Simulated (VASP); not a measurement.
Wanted: the native input for a VASP 6.6.1 run.

```yaml
Task: single point
Functional: PBE
Potentials_or_basis: VASP PAW PBE potentials, release 64 (Li_sv, Tm, H)
Cutoff: 750 eV
k_mesh: 3 × 3 × 3
Occupations: gaussian, width 0.15 eV
Spin: no spin polarisation
Dipole_correction: no
Further_INCAR_settings: ALGO = Normal; EDIFF = 1e-06; NBANDS = 24
```

The structure of LiTmH4 lies in POSCAR:

```
LiTmH4
1.0
    2.0490406803     -3.1675692758      0.0000000000
    2.0490406803      3.1675692758      0.0000000000
    0.0000000000      0.0000000000      4.0445657003
Li Tm H
1 1 4
Direct
    0.5000000000      0.5000000000      0.5000000000
    0.0000000000      0.0000000000      0.0000000000
    0.6568260585      0.3431739415      0.0000000000
    0.1601816328      0.8398183672      0.5000000000
    0.8398183672      0.1601816328      0.5000000000
    0.3431739415      0.6568260585      0.0000000000
```

One way to write it, as run:

INCAR

```
SYSTEM = LiTmH4
PREC     = Accurate       ! precision mode
ENCUT    = 750            ! plane-wave cutoff, eV
EDIFF    = 1E-6           ! SCF threshold, eV
ISMEAR   = 0              ! smearing method
SIGMA    = 0.15           ! smearing width, eV
LREAL    = .FALSE.        ! projectors in reciprocal space
LASPH    = .TRUE.         ! aspherical terms in the spheres
NELM     = 200            ! most SCF steps
ALGO     = Normal         ! electronic algorithm
ISIF     = 2              ! what is computed and relaxed
LWAVE    = .FALSE.        ! write WAVECAR
LCHARG   = .TRUE.         ! write CHGCAR
GGA      = PE             ! functional
LELF     = .TRUE.         ! ELF
LVHAR    = .TRUE.       
NBANDS   = 24             ! bands
GGA_COMPAT= .FALSE.      
LMAXMIX  = 6              ! l up to which the mixer works
```

KPOINTS

```
Automatic mesh
0
G
  3 3 3
  0 0 0
```

Potentials or basis: VASP PAW PBE potentials, release 64 (Li_sv, Tm, H).

Launch:

```bash
$ cat potpaw_PBE.64/Li_sv/POTCAR potpaw_PBE.64/Tm/POTCAR potpaw_PBE.64/H/POTCAR > POTCAR
$ mpirun -np 1 vasp_std > vasp.out
```

Results of the run:

```
Pressure               : 0.0 GPa
Largest force          : 0.239 eV/Å
Band gap on the k mesh : zero (band 15 reaches 2.46 eV, above the bottom of band 16 at 1.53 eV)
```

Caveat: the k points lie up to 0.61 Å⁻¹ apart; spin-orbit coupling is left out, which moves the levels of the heavy elements; without U or exact exchange the f levels are misplaced, which can close gaps and shift moments and volumes.

Wall time 63 s on 1 thread of Intel(R) Xeon(R) Platinum 8488C (Sapphire Rapids) (shared host), peak memory 0.22 GiB.
